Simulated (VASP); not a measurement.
# ZnGeSb2 (P-4m2) in VASP: notebook

The runs below take ZnGeSb2 through single point, with r2SCAN.

Everything below comes from runs of VASP 6.6.1. Logs are shortened: lines on timing, memory, paths and dates and some standing lists are left out, and cuts for length are marked.

### 1 The cell of the first run

The structure is tetragonal, space group P-4m2 (No. 115). The conventional cell has a = 4.329 Å, b = 4.329 Å, c = 6.077 Å, α = 90.00°, β = 90.00°, γ = 90.00°. Within 3.4 Å of Zn (site symmetry -4m2) lie 4 Sb at 2.61 Å. Within 3.4 Å of Sb (site symmetry 2mm) lie 2 Zn at 2.61 Å and 2 Ge at 2.68 Å. Ge (site symmetry -4m2) has 4 Sb at 2.68 Å within 3.5 Å.

### 2 Single point, r2SCAN

Contents of POSCAR:

```
ZnGeSb2
1.0
    4.3293953797      0.0000000000      0.0000000000
    0.0000000000      4.3293953797      0.0000000000
    0.0000000000      0.0000000000      6.0774914114
Zn Sb Ge
1 2 1
Direct
    0.0000000000      0.0000000000      0.0000000000
    0.0000000000      0.5000000000      0.2389723063
    0.5000000000      0.0000000000      0.7610276937
    0.5000000000      0.5000000000      0.5000000000
```

Contents of INCAR.step1:

```
SYSTEM = ZnGeSb2
PREC = Accurate ; ENCUT = 550
ISMEAR = -1 ; SIGMA = 0.02
LREAL = .FALSE. ; LASPH = .TRUE.
NELM = 120 ; NBANDS = 26
GGA = PE ; ALGO = Normal
EDIFF = 1E-5 ; LWAVE = .TRUE.
LCHARG = .FALSE. ; GGA_COMPAT = .FALSE.
```

Contents of INCAR.step2:

```
SYSTEM = ZnGeSb2
PREC = Accurate ; ENCUT = 550
EDIFF = 1E-6 ; ISMEAR = -1
SIGMA = 0.02 ; LREAL = .FALSE.
LASPH = .TRUE. ; NELM = 120
ALGO = Normal ; ISIF = 2
LWAVE = .FALSE. ; LCHARG = .FALSE.
METAGGA = R2SCAN ; LMIXTAU = .TRUE.
NBANDS = 26 ; ISTART = 1
GGA_COMPAT = .FALSE.
```

Contents of KPOINTS:

```
Automatic mesh
0
G
  4 4 4
  0 0 0
```

Potentials or basis: VASP PAW PBE potentials, release 64 (Zn, Sb, Ge_d).

The run is started by

```bash
$ cat potpaw_PBE.64/Zn/POTCAR potpaw_PBE.64/Sb/POTCAR potpaw_PBE.64/Ge_d/POTCAR > POTCAR
$ cp INCAR.step1 INCAR
$ mpirun -np 1 vasp_std > vasp.out
$ cp INCAR.step2 INCAR
$ mpirun -np 1 vasp_std > vasp.out
```

OUTCAR:

```text
SYSTEM = ZnGeSb2
   PREC = Accurate
   ENCUT = 550
   EDIFF = 1E-6
   ISMEAR = -1
   LREAL = .FALSE.
   LASPH = .TRUE.
   NELM = 120
   ISIF = 2
   METAGGA = R2SCAN
   ISTART = 1

 ion  position               nearest neighbor table
   1  0.000  0.000  0.000-   2 2.61   3 2.61   2 2.61   3 2.61
   2  0.000  0.500  0.239-   1 2.61   1 2.61   4 2.68   4 2.68
   3  0.500  0.000  0.761-   1 2.61   1 2.61   4 2.68   4 2.68
   4  0.500  0.500  0.500-   2 2.68   3 2.68   3 2.68   2 2.68

  LATTYP: Found a simple tetragonal cell.
 ALAT       =     4.3293953797
 C/A-ratio  =     1.4037737093

  Lattice vectors:

 A1 = (   4.3293953797,   0.0000000000,   0.0000000000)
 A2 = (   0.0000000000,   4.3293953797,   0.0000000000)
 A3 = (   0.0000000000,   0.0000000000,   6.0774914114)

Analysis of symmetry for initial positions (statically):
=====================================================================
 Subroutine PRICEL returns:
 Original cell was already a primitive cell.

 Routine SETGRP: Setting up the symmetry group for a
 simple tetragonal supercell.

 Subroutine GETGRP returns: Found  8 space group operations
 (whereof  8 operations were pure point group operations)
 out of a pool of 16 trial point group operations.

The static configuration has the point symmetry D_2d.

Analysis of symmetry for dynamics (positions and initial velocities):
=====================================================================
 Subroutine PRICEL returns:
 Original cell was already a primitive cell.

 Routine SETGRP: Setting up the symmetry group for a
 simple tetragonal supercell.

 Subroutine GETGRP returns: Found  8 space group operations
 (whereof  8 operations were pure point group operations)
 out of a pool of 16 trial point group operations.

The dynamic configuration has the point symmetry D_2d.

 Subroutine INISYM returns: Found  8 space group operations
 (whereof  8 operations are pure point group operations),
 and found     1 'primitive' translations

----------------------------------------------------------------------------------------

                                     Primitive cell

  volume of cell :     113.9145

  direct lattice vectors                    reciprocal lattice vectors
     4.329395380  0.000000000  0.000000000     0.230979135  0.000000000  0.000000000
     0.000000000  4.329395380  0.000000000     0.000000000  0.230979135  0.000000000
     0.000000000  0.000000000  6.077491411     0.000000000  0.000000000  0.164541574

  length of vectors
     4.329395380  4.329395380  6.077491411     0.230979135  0.230979135  0.164541574

  position of ions in fractional coordinates (direct lattice)
     0.000000000  0.000000000  0.000000000
     0.000000000  0.500000000  0.238972306
     0.500000000  0.000000000  0.761027694
     0.500000000  0.500000000  0.500000000

  ion indices of the primitive-cell ions
   primitive index   ion index
                 1           1
                 2           2
                 3           3
                 4           4

----------------------------------------------------------------------------------------

 KPOINTS: Automatic mesh

Automatic generation of k-mesh.
 Grid dimensions read from file:
 generate k-points for:    4    4    4

 Generating k-lattice:

  Cartesian coordinates                     Fractional coordinates (reciprocal lattice)
     0.057744784  0.000000000  0.000000000     0.250000000  0.000000000  0.000000000
     0.000000000  0.057744784  0.000000000     0.000000000  0.250000000  0.000000000
     0.000000000  0.000000000  0.041135393     0.000000000  0.000000000  0.250000000

  Length of vectors
     0.057744784  0.057744784  0.041135393

  Shift w.r.t. Gamma in fractional coordinates (k-lattice)
     0.000000000  0.000000000  0.000000000

 Subroutine IBZKPT returns following result:
 ===========================================

 Found     18 irreducible k-points:

 Following reciprocal coordinates:
            Coordinates               Weight
  0.000000  0.000000  0.000000      1.000000
  0.250000  0.000000  0.000000      4.000000
  0.500000  0.000000  0.000000      2.000000
  0.250000  0.250000  0.000000      4.000000
  0.500000  0.250000  0.000000      4.000000
  0.500000  0.500000  0.000000      1.000000
[... 10 lines left out ...]
  0.500000  0.250000  0.500000      4.000000
  0.500000  0.500000  0.500000      1.000000
   k-points           NKPTS =     18   k-points in BZ     NKDIM =     18   number of bands    NBANDS=     26
   number of dos      NEDOS =    301   number of ions     NIONS =      4
   total plane-waves  NPLWV =  62208
   dimension x,y,z NGX =    36 NGY =   36 NGZ =   48
   dimension x,y,z NGXF=    72 NGYF=   72 NGZF=   96
   ions per type =               1   2   1
   NGX,Y,Z   is equivalent  to a cutoff of  13.82, 13.82, 13.13 a.u.
   NGXF,Y,Z  is equivalent  to a cutoff of  27.65, 27.65, 26.26 a.u.
 SYSTEM =  ZnGeSb2
   PREC   = accura    normal or accurate (medium, high low for compatibility)
   ISTART =      1    job   : 0-new  1-cont  2-samecut
   ICHARG =      0    charge: 1-file 2-atom 10-const
   ISPIN  =      1    spin polarized calculation?
   LNONCOLLINEAR =      F non collinear calculations
   LSORBIT =      F    spin-orbit coupling
   LASPH  =      T    aspherical Exc in radial PAW
   ENCUT  =  550.0 eV  40.42 Ry    6.36 a.u.   8.28  8.28 11.62*2*pi/ulx,y,z
   NELM   =    120;   NELMIN=  2; NELMDL=  0     # of ELM steps
   EDIFF  = 0.1E-05   stopping-criterion for ELM
   LREAL  =      F    real-space projection
   EDIFFG = 0.1E-04   stopping-criterion for IOM
   NSW    =      0    number of steps for IOM
   IBRION =     -1    ionic relax: 0-MD 1-quasi-New 2-CG
   NFREE  =      0    steps in history (QN), initial steepest desc. (CG)
   ISIF   =      2    stress and relaxation
   ISYM   =      2    0-nonsym 1-usesym 2-fastsym
   POTIM  = 0.5000    time-step for ionic-motion
   TEBEG  =    0.0;   TEEND  =   0.0 temperature during run
   PSTRESS=    0.0 pullay stress
   NELECT =      36.0000    total number of electrons
   NUPDOWN=      -1.0000    fix difference up-down
   EMIN   =  10.00;   EMAX   =-10.00  energy-range for DOS
   EFERMI =   0.00;   METHOD = LEGACY
   ISMEAR =    -1;   SIGMA  =   0.02  broadening in eV -4-tet -1-fermi 0-gaus
   EFERMI_NEDOS =   21; number of points for ismear=-14 and -15
   IALGO  =     38    algorithm
   IMIX   =      4    mixing-type and parameters
     AMIX     =   0.40;   BMIX     =  1.00
     AMIX_MAG =   1.60;   BMIX_MAG =  1.00
  volume/ion in A,a.u.               =      28.48       192.18
  Fermi-wavevector in a.u.,A,eV,Ry     =   1.115106  2.107244 16.918311  1.243461
  Thomas-Fermi vector in A             =   2.251707
   LORBIT       =      0    0 simple, 1 ext, 2 COOP (PROOUT), +10 PAW based schemes
   METAGGA = R2SCAN    functional components
   LHFCALC =     F    Hartree Fock is set to
   AEXX    =    0.0000 exact exchange contribution
   IVDW    =     0    specifies the selected vdW correction
   LEPSILON=     F    determine dielectric tensor
   LRPA    =     F    only Hartree local field effects (RPA)
 non-spin polarized calculation
  energy-cutoff  :      550.00
  volume of cell :      113.91
 maximum number of plane-waves:      3376
 NGX is ok and might be reduce to    36

 number of electron      35.9999983 magnetization

 Free energy of the ion-electron system (eV)
  ---------------------------------------------------
  ext. energy  EPLUGINS =         0.00000000
  ---------------------------------------------------
  free energy    TOTEN  =       -74.22357364 eV

  energy without entropy =      -74.22201403  energy(sigma->0) =      -74.22279384

 E-fermi :   4.2414     XC(G=0):  -9.6784

 val. band max:        4.2186282762   @ k =   0.0000   0.0000   0.0000
 cond. band min:       4.4960852721   @ k =   0.0000   0.0000   0.0000
 fundamental gap:      0.2774569958
 Fermi energy:         4.2414349711

 k-point     1 :       0.0000    0.0000    0.0000
  band No.  band energies     occupation
      1     -21.3395      2.00000
      2     -21.3395      2.00000
      3     -21.3348      2.00000
      4     -21.3269      2.00000
      5     -21.3122      2.00000
      6      -7.9951      2.00000
[... 18 lines left out ...]
     25      10.6955      0.00000
     26      13.2431      0.00000

 k-point     2 :       0.2500    0.0000    0.0000
  band No.  band energies     occupation
      1     -21.3409      2.00000
      2     -21.3394      2.00000
      3     -21.3330      2.00000
      4     -21.3266      2.00000
      5     -21.3125      2.00000
      6      -7.5997      2.00000
[... 18 lines left out ...]
     25      11.5849      0.00000
     26      11.5889      0.00000

 k-point     3 :       0.5000    0.0000    0.0000
  band No.  band energies     occupation
      1     -21.3421      2.00000
      2     -21.3393      2.00000
      3     -21.3317      2.00000
      4     -21.3260      2.00000
      5     -21.3129      2.00000
      6      -6.9039      2.00000
[... 18 lines left out ...]
     25      10.3693      0.00000
     26      10.4172      0.00000

 k-point     4 :       0.2500    0.2500    0.0000
  band No.  band energies     occupation
      1     -21.3409      2.00000
      2     -21.3407      2.00000
      3     -21.3311      2.00000
      4     -21.3264      2.00000
      5     -21.3129      2.00000
      6      -7.1927      2.00000
[... 18 lines left out ...]
     25      10.1411      0.00000
     26      10.8903      0.00000

 k-point     5 :       0.5000    0.2500    0.0000
  band No.  band energies     occupation
      1     -21.3420      2.00000
      2     -21.3407      2.00000
      3     -21.3296      2.00000
      4     -21.3260      2.00000
      5     -21.3132      2.00000
      6      -6.4461      2.00000
[... 18 lines left out ...]
     25      11.1504      0.00000
     26      12.5295      0.00000

 k-point     6 :       0.5000    0.5000    0.0000
  band No.  band energies     occupation
      1     -21.3419      2.00000
      2     -21.3419      2.00000
      3     -21.3278      2.00000
      4     -21.3259      2.00000
      5     -21.3136      2.00000
      6      -5.3550      2.00000
[... 253 lines left out ...]
 k-point    15 :       0.5000    0.0000    0.5000
  band No.  band energies     occupation
      1     -21.3421      2.00000
      2     -21.3393      2.00000
      3     -21.3317      2.00000
      4     -21.3260      2.00000
      5     -21.3129      2.00000
      6      -6.8108      2.00000
[... 18 lines left out ...]
     25      11.1969      0.00000
     26      11.4252      0.00000

 k-point    16 :       0.2500    0.2500    0.5000
  band No.  band energies     occupation
      1     -21.3409      2.00000
      2     -21.3407      2.00000
      3     -21.3311      2.00000
      4     -21.3264      2.00000
      5     -21.3129      2.00000
      6      -6.8933      2.00000
[... 18 lines left out ...]
     25      10.4444      0.00000
     26      10.5587      0.00000

 k-point    17 :       0.5000    0.2500    0.5000
  band No.  band energies     occupation
      1     -21.3420      2.00000
      2     -21.3407      2.00000
      3     -21.3296      2.00000
      4     -21.3260      2.00000
      5     -21.3132      2.00000
      6      -6.3596      2.00000
[... 18 lines left out ...]
     25      11.0818      0.00000
     26      11.7099      0.00000

 k-point    18 :       0.5000    0.5000    0.5000
  band No.  band energies     occupation
      1     -21.3419      2.00000
      2     -21.3419      2.00000
      3     -21.3278      2.00000
      4     -21.3259      2.00000
      5     -21.3136      2.00000
      6      -5.3366      2.00000
[... 18 lines left out ...]
     25       9.8695      0.00000
     26      10.2116      0.00000

------------------------ aborting loop because EDIFF is reached ----------------------------------------

  FORCE on cell =-STRESS in cart. coord.  units (eV):
  Direction    XX          YY          ZZ          XY          YZ          ZX
  --------------------------------------------------------------------------------------
  -------------------------------------------------------------------------------------
  Total        0.3388295      0.3388295     -0.0502491      0.0000000      0.0000000     -0.0000000
  in kB        4.7655495      4.7655495     -0.7067405      0.0000000      0.0000000     -0.0000000
  external PRESSURE =       2.9414529 kB  Pullay stress =       0.0000000 kB

 VOLUME and BASIS-vectors are now :
 -----------------------------------------------------------------------------
  energy-cutoff  :      550.00
  volume of cell :      113.91
      direct lattice vectors                 reciprocal lattice vectors
     4.329395380  0.000000000  0.000000000     0.230979135  0.000000000  0.000000000
     0.000000000  4.329395380  0.000000000     0.000000000  0.230979135  0.000000000
     0.000000000  0.000000000  6.077491411     0.000000000  0.000000000  0.164541574

 POSITION                                       TOTAL-FORCE (eV/Angst)
 -----------------------------------------------------------------------------------
      0.00000      0.00000      0.00000         0.000000      0.000000      0.000000
      0.00000      2.16470      1.45235         0.000000      0.000000      0.019825
      2.16470      0.00000      4.62514         0.000000      0.000000     -0.019825
      2.16470      2.16470      3.03875         0.000000     -0.000000      0.000000
 -----------------------------------------------------------------------------------
    total drift:                                0.000000      0.000000      0.000000

  FREE ENERGIE OF THE ION-ELECTRON SYSTEM (eV)
  ---------------------------------------------------
  free  energy   TOTEN  =       -74.2235736443 eV

  energy  without entropy=      -74.2220140343  energy(sigma->0) =      -74.22279384
```

Wall time 2.5 min (1 thread of Intel Xeon 8481C, shared host); peak memory 0.29 GiB.

What came out:

```yaml
Free_energy: -74.2236 eV
Pressure: 0.3 GPa
Largest_force: 0.020 eV/Å
Band_gap_on_the_k_mesh: zero (bands 18 and 19 overlap by 0.60 eV)
```

Forces in eV/Å, atoms in the order of the input:
```
Zn   0.000  0.000  0.000
Sb   0.000  0.000  0.020
Sb   0.000  0.000 -0.020
Ge   0.000  0.000  0.000
```

Levels at points of the mesh, in eV from the Fermi level:
```tsv
k point	band 14	band 15	band 16	band 17	band 18	band 19	band 20	band 21	band 22	band 23
(0.00, 0.00, 0.00)	-2.91	-2.91	-0.32	-0.02	0.25	0.25	1.25	2.29	2.77	2.77
(0.50, 0.00, 0.00)	-4.40	-3.54	-3.08	-2.04	-0.53	1.18	3.55	3.81	4.19	5.26
(0.50, 0.50, 0.00)	-5.34	-3.49	-2.72	-2.72	-1.77	0.33	1.50	1.50	2.26	7.72
(0.00, 0.00, 0.50)	-3.27	-2.38	-2.38	-1.13	-1.13	1.02	1.08	3.66	3.72	4.90
(0.50, 0.00, 0.50)	-5.63	-1.98	-1.60	-0.75	-0.44	-0.35	1.97	3.20	3.56	4.35
(0.50, 0.50, 0.50)	-5.07	-4.03	-3.29	-3.29	-2.74	2.87	4.15	4.15	4.26	5.34
```

Caveat: the k points lie up to 0.36 Å⁻¹ apart, too coarse for converged energies and pressures of a metal; the PAW data sets were made with another functional, which shifts forces and pressure a little; spin-orbit coupling is left out, which moves the levels of the heavy elements.

### 3 Single point, r2SCAN

POSCAR is that of step 2.

Contents of INCAR.step1:

```
PREC     = Accurate       # precision mode
ENCUT    = 550            # plane-wave cutoff, eV
ISMEAR   = -1             # smearing method
SIGMA    = 0.02           # smearing width, eV
LREAL    = False          # projectors in reciprocal space
LASPH    = True           # aspherical terms in the spheres
NELM     = 120            # most SCF steps
NBANDS   = 26             # bands
GGA      = PE             # functional
ALGO     = Normal         # electronic algorithm
EDIFF    = 1E-5           # SCF threshold, eV
LWAVE    = True           # write WAVECAR
LCHARG   = False          # write CHGCAR
GGA_COMPAT= False
```

Contents of INCAR.step2:

```
PREC     = Accurate       # precision mode
ENCUT    = 550            # plane-wave cutoff, eV
EDIFF    = 1E-6           # SCF threshold, eV
ISMEAR   = -1             # smearing method
SIGMA    = 0.02           # smearing width, eV
LREAL    = False          # projectors in reciprocal space
LASPH    = True           # aspherical terms in the spheres
NELM     = 120            # most SCF steps
ALGO     = Normal         # electronic algorithm
ISIF     = 2              # what is computed and relaxed
LWAVE    = False          # write WAVECAR
LCHARG   = False          # write CHGCAR
METAGGA  = R2SCAN         # meta-GGA
LMIXTAU  = True         
NBANDS   = 26             # bands
ISTART   = 1            
GGA_COMPAT= False
```

Contents of KPOINTS:

```
regular mesh
0
Gamma
  4 4 4
```

Potentials or basis: VASP PAW PBE potentials, release 64 (Zn, Sb, Ge_d).

The run is started by

```bash
$ cat potpaw_PBE.64/Zn/POTCAR potpaw_PBE.64/Sb/POTCAR potpaw_PBE.64/Ge_d/POTCAR > POTCAR
$ cp INCAR.step1 INCAR
$ mpirun -np 1 vasp_std > vasp.out
$ cp INCAR.step2 INCAR
$ mpirun -np 1 vasp_std > vasp.out
```

It took 3.4 min on 1 thread of Intel Xeon (Emerald Rapids), shared host; peak memory 0.29 GiB.

The run converged. Its results:

* Free energy: -74.2236 eV
* Pressure: 0.3 GPa
* Largest force: 0.020 eV/Å
* Band gap on the k mesh: zero (bands 18 and 19 overlap by 0.60 eV)

Forces on the atoms (eV/Å):
```
Zn   0.000  0.000  0.000
Sb   0.000  0.000  0.020
Sb   0.000  0.000 -0.020
Ge   0.000  0.000  0.000
```

Stress tensor (GPa, compression positive):
```
 0.48  0.00  0.00
 0.00  0.48  0.00
 0.00  0.00 -0.07
```

Levels at points of the mesh, in eV from the Fermi level:
```csv
k point,band 14,band 15,band 16,band 17,band 18,band 19,band 20,band 21,band 22,band 23
"(0.00, 0.00, 0.00)",-2.91,-2.91,-0.32,-0.02,0.25,0.25,1.25,2.29,2.77,2.77
"(0.50, 0.00, 0.00)",-4.40,-3.54,-3.08,-2.04,-0.53,1.18,3.55,3.81,4.19,5.26
"(0.50, 0.50, 0.00)",-5.34,-3.49,-2.72,-2.72,-1.77,0.33,1.50,1.50,2.26,7.72
"(0.00, 0.00, 0.50)",-3.27,-2.38,-2.38,-1.13,-1.13,1.02,1.08,3.66,3.72,4.90
"(0.50, 0.00, 0.50)",-5.63,-1.98,-1.60,-0.75,-0.44,-0.35,1.97,3.20,3.56,4.35
"(0.50, 0.50, 0.50)",-5.07,-4.03,-3.29,-3.29,-2.74,2.87,4.15,4.15,4.26,5.34
```

Caveat: the k points lie up to 0.36 Å⁻¹ apart, too coarse for converged energies and pressures of a metal; the PAW data sets were made with another functional, which shifts forces and pressure a little; spin-orbit coupling is left out, which moves the levels of the heavy elements.

The gap in the log of VASP goes by the Fermi energy; the results here count the filled bands.